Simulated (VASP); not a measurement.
# Sc in VASP: single point with PBEsol+D3(BJ)

Aim: the single point of Sc with PBEsol+D3(BJ).

Everything below comes from runs of VASP 6.6.1. Logs are shortened: lines on timing, memory, paths and dates and some standing lists are left out, and cuts for length are marked.

**1. The cell of the first run**

The cell holds a slab with vacuum, 3 atoms: a = 3.176 Å, b = 3.176 Å, c = 25.108 Å, α = 90.00°, β = 90.00°, γ = 120.00°.

**2. Single point, PBEsol+D3(BJ)**

INCAR reads:

```
ALGO = Normal
DIPOL = 0.5 0.5 0.380
EDIFF = 1E-6
ENCUT = 400
GGA = PS
GGA_COMPAT = F
IDIPOL = 3
ISIF = 2
ISMEAR = 1
IVDW = 12
LASPH = T
LCHARG = T
LDIPOL = T
LELF = T
LREAL = F
LVACPOTAV = T
LVHAR = T
LWAVE = F
NBANDS = 24
NELM = 120
NELMDL = -8
PREC = Accurate
SIGMA = 0.1
```

KPOINTS reads:

```
k-points
0
Gamma
  12 12 1
```

POSCAR reads:

```
Sc
1.0
    3.1756135224      0.0000000000      0.0000000000
   -1.5878067612      2.7501619830      0.0000000000
    0.0000000000      0.0000000000     25.1076862197
Sc
3
Direct
    0.3333333333      0.6666666667      0.2787990872
    0.6666666667      0.3333333333      0.3779313472
    0.3333333333      0.6666666667      0.4818843645
```

Potentials or basis: VASP PAW PBE potentials, release 64 (Sc_sv).

Launch:

```bash
$ cat potpaw_PBE.64/Sc_sv/POTCAR > POTCAR
$ mpirun -np 1 vasp_std > vasp.out
```

OUTCAR:

```text
EDIFF = 1E-6
   ENCUT = 400
   GGA = PS
   ISIF = 2
   ISMEAR = 1
   IVDW = 12
   LASPH = T
   LREAL = F
   NELM = 120
   NELMDL = -8
   PREC = Accurate
 IVDW          = 12

 ion  position               nearest neighbor table
   1  0.333  0.667  0.279-   2 3.09   2 3.09   2 3.09
   2  0.667  0.333  0.378-   1 3.09   1 3.09   1 3.09   3 3.19   3 3.19   3 3.19
   3  0.333  0.667  0.482-   2 3.19   2 3.19   2 3.19

  LATTYP: Found a hexagonal cell.
 ALAT       =     3.1756135224
 C/A-ratio  =     7.9064048703

  Lattice vectors:

 A1 = (   3.1756135224,   0.0000000000,   0.0000000000)
 A2 = (  -1.5878067612,   2.7501619830,   0.0000000000)
 A3 = (   0.0000000000,   0.0000000000,  25.1076862197)

Analysis of symmetry for initial positions (statically):
=====================================================================
 Subroutine PRICEL returns:
 Original cell was already a primitive cell.

 Routine SETGRP: Setting up the symmetry group for a
 hexagonal supercell.

 Subroutine GETGRP returns: Found  6 space group operations
 (whereof  6 operations were pure point group operations)
 out of a pool of 24 trial point group operations.

The static configuration has the point symmetry C_3v.

Analysis of symmetry for dynamics (positions and initial velocities):
=====================================================================
 Subroutine PRICEL returns:
 Original cell was already a primitive cell.

 Routine SETGRP: Setting up the symmetry group for a
 hexagonal supercell.

 Subroutine GETGRP returns: Found  6 space group operations
 (whereof  6 operations were pure point group operations)
 out of a pool of 24 trial point group operations.

The dynamic configuration has the point symmetry C_3v.

 Subroutine INISYM returns: Found  6 space group operations
 (whereof  6 operations are pure point group operations),
 and found     1 'primitive' translations

----------------------------------------------------------------------------------------

                                     Primitive cell

  volume of cell :     219.2768

  direct lattice vectors                    reciprocal lattice vectors
     3.175613522  0.000000000  0.000000000     0.314899780  0.181807473  0.000000000
    -1.587806761  2.750161983  0.000000000     0.000000000  0.363614946  0.000000000
     0.000000000  0.000000000 25.107686220     0.000000000  0.000000000  0.039828441

  length of vectors
[... 80 lines left out ...]
   EDIFFG = 0.1E-04   stopping-criterion for IOM
   NSW    =      0    number of steps for IOM
   IBRION =     -1    ionic relax: 0-MD 1-quasi-New 2-CG
   NFREE  =      0    steps in history (QN), initial steepest desc. (CG)
   ISIF   =      2    stress and relaxation
   ISYM   =      2    0-nonsym 1-usesym 2-fastsym
   POTIM  = 0.5000    time-step for ionic-motion
   TEBEG  =    0.0;   TEEND  =   0.0 temperature during run
   PSTRESS=    0.0 pullay stress
   NELECT =      33.0000    total number of electrons
   NUPDOWN=      -1.0000    fix difference up-down
   EMIN   =  10.00;   EMAX   =-10.00  energy-range for DOS
   EFERMI =   0.00;   METHOD = LEGACY
   ISMEAR =     1;   SIGMA  =   0.10  broadening in eV -4-tet -1-fermi 0-gaus
   EFERMI_NEDOS =   21; number of points for ismear=-14 and -15
   IALGO  =     38    algorithm
   IMIX   =      4    mixing-type and parameters
     AMIX     =   0.40;   BMIX     =  1.00
     AMIX_MAG =   1.60;   BMIX_MAG =  1.00
  volume/ion in A,a.u.               =      73.09       493.25
  Fermi-wavevector in a.u.,A,eV,Ry     =   0.870794  1.645561 10.317048  0.758282
  Thomas-Fermi vector in A             =   1.989810
   LORBIT       =      0    0 simple, 1 ext, 2 COOP (PROOUT), +10 PAW based schemes
   GGA     = PS    functional components
   LHFCALC =     F    Hartree Fock is set to
   AEXX    =    0.0000 exact exchange contribution
   IVDW    =    12    specifies the selected vdW correction
   LEPSILON=     F    determine dielectric tensor
   LRPA    =     F    only Hartree local field effects (RPA)
 non-spin polarized calculation
 Methfessel and Paxton  Order N= 1 SIGMA  =   0.10
  energy-cutoff  :      400.00
  volume of cell :      219.28
 maximum number of plane-waves:      4014
 NGX is ok and might be reduce to    24

 dipolmoment           0.000000      0.000000     -0.014923 electrons x Angstroem

 number of electron      32.9999993 magnetization

 dipolmoment           0.000000      0.000000      0.005243 electrons x Angstroem

 Free energy of the ion-electron system (eV)
  ---------------------------------------------------
  ext. energy  EPLUGINS =         0.00000000
  ---------------------------------------------------
  free energy    TOTEN  =       -18.20231634 eV

  energy without entropy =      -18.20319742  energy(sigma->0) =      -18.20261004

 E-fermi :  -1.0620     XC(G=0):  -3.9733

 val. band max:       -1.0836844234   @ k =   0.2500   0.0833   0.0000
 cond. band min:      -1.0550709144   @ k =   0.0000   0.0000   0.0000
 fundamental gap:      0.0286135091
 Fermi energy:        -1.0619568513

 k-point     1 :       0.0000    0.0000    0.0000
  band No.  band energies     occupation
      1     -50.4350      2.00000
      2     -50.3200      2.00000
      3     -49.7956      2.00000
      4     -29.2474      2.00000
      5     -29.1426      2.00000
      6     -28.9348      2.00000
[... 502 lines left out ...]
     23       1.3112      0.00000
     24       2.0085      0.00000

------------------------ aborting loop because EDIFF is reached ----------------------------------------

 Edisp (eV)   -0.84439

 E8    (eV) :    -0.6161

  FORCE on cell =-STRESS in cart. coord.  units (eV):
  Direction    XX          YY          ZZ          XY          YZ          ZX
  --------------------------------------------------------------------------------------
  -------------------------------------------------------------------------------------
  Total      -0.10669    -0.10669    -0.54068     0.00000    -0.00000    -0.00000
  in kB      -0.77958    -0.77958    -3.95055     0.00000    -0.00000    -0.00000
  external pressure =       -1.84 kB  Pullay stress =        0.00 kB

 VOLUME and BASIS-vectors are now :
 -----------------------------------------------------------------------------
  energy-cutoff  :      400.00
  volume of cell :      219.28
      direct lattice vectors                 reciprocal lattice vectors
     3.175613522  0.000000000  0.000000000     0.314899780  0.181807473  0.000000000
    -1.587806761  2.750161983  0.000000000     0.000000000  0.363614946  0.000000000
     0.000000000  0.000000000 25.107686220     0.000000000  0.000000000  0.039828441

 POSITION                                       TOTAL-FORCE (eV/Angst)
 -----------------------------------------------------------------------------------
     -0.00000      1.83344      7.00000         0.000000      0.000000     -0.028080
      1.58781      0.91672      9.48898         0.000000      0.000000      0.238858
     -0.00000      1.83344     12.09900        -0.000000     -0.000000     -0.210778
 -----------------------------------------------------------------------------------
    total drift:                                0.000000     -0.000000     -0.000641

  FREE ENERGIE OF THE ION-ELECTRON SYSTEM (eV)
  ---------------------------------------------------
  free  energy   TOTEN  =       -19.0467104609 eV

  energy  without entropy=      -19.0475915407  energy(sigma->0) =      -19.04700415

 vacuum level on the upper side and lower side of the slab         2.570         2.461
```

OSZICAR:

```text
N       E                     dE             d eps       ncg     rms          rms(c)
DAV:   1     0.490256848086E+03    0.49026E+03   -0.14052E+04  1168   0.926E+02
DAV:   2     0.313304152674E+01   -0.48712E+03   -0.48014E+03  1312   0.529E+02
DAV:   3    -0.211280948193E+02   -0.24261E+02   -0.23383E+02  1432   0.158E+02
DAV:   4    -0.220991806553E+02   -0.97109E+00   -0.95548E+00  1544   0.282E+01
[... 21 lines left out ...]
DAV:  26    -0.182023046616E+02   -0.12755E-04   -0.12480E-06   944   0.681E-03    0.770E-04
DAV:  27    -0.182023110804E+02   -0.64188E-05   -0.43289E-07   912   0.330E-03    0.548E-04
DAV:  28    -0.182023143724E+02   -0.32920E-05   -0.22174E-07   832   0.262E-03    0.433E-04
DAV:  29    -0.182023154060E+02   -0.10337E-05   -0.72402E-08   864   0.160E-03    0.311E-04
DAV:  30    -0.182023163418E+02   -0.93572E-06   -0.11711E-07   856   0.137E-03
   1 F= -.19046710E+02 E0= -.19047004E+02  d E =0.881080E-03
```

Run time: 3.8 min. Hardware: 1 thread of Intel Xeon 8481C, shared host; peak memory 0.29 GiB.

Results:

* Free energy: -19.0467 eV
* Largest force: 0.239 eV/Å
* Band gap on the k mesh: zero (an odd number of electrons rules out a gap without spin polarisation)
* Dispersion energy per atom: -0.281 eV

Forces on the atoms (eV/Å):
```
Sc   0.000  0.000 -0.028
Sc   0.000  0.000  0.239
Sc   0.000  0.000 -0.211
```

Levels at points of the mesh, in eV from the Fermi level:
| k point | band 15 | band 16 | band 17 | band 18 | band 19 | band 20 |
| --- | --- | --- | --- | --- | --- | --- |
| (0.00, 0.00, 0.00) | -2.39 | 0.01 | 0.08 | 0.71 | 1.52 | 1.53 |
| (0.50, 0.00, 0.00) | -1.22 | -0.48 | -0.20 | 0.53 | 0.75 | 1.40 |

Caveat: the PAW data sets were made with another functional, which shifts forces and pressure a little.

The gap in the log of VASP goes by the Fermi energy; the results here count the filled bands.